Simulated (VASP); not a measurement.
A run of VASP 6.6.1:

Contents of INCAR:

```
PREC = Accurate
ENCUT = 600
EDIFF = 1E-6
ISMEAR = 0
SIGMA = 0.1
LREAL = False
LASPH = True
NELM = 120
ALGO = Normal
ISIF = 2
LWAVE = False
LCHARG = True
LELF = True
LVHAR = True
NBANDS = 16
GGA_COMPAT = False
```

File KPOINTS:

```
Automatic mesh
0
Gamma
  6 6 6
```

The input POSCAR:

```
CoSi2
1.0
    0.0000000000      2.6358306866      2.6358306866
    2.6358306866      0.0000000000      2.6358306866
    2.6358306866      2.6358306866      0.0000000000
Co Si
1 2
Direct
    0.0000000000      0.0000000000      0.0000000000
    0.2500000000      0.2500000000      0.2500000000
    0.7500000000      0.7500000000      0.7500000000
```

Potentials or basis: VASP PAW LDA potentials, release 64 (Co, Si).

The run is started by

```bash
$ cat potpaw_LDA.64/Co/POTCAR potpaw_LDA.64/Si/POTCAR > POTCAR
$ mpirun -np 1 vasp_std > vasp.out
```

Hardware: 1 thread of Intel Xeon 8481C, with other jobs on the host.

Estimate the wall time of this run.

Wall time 15 s on 1 thread of Intel Xeon 8481C, on a shared host, peak memory 0.15 GiB. Counts: scf iterations 13, k points 16.
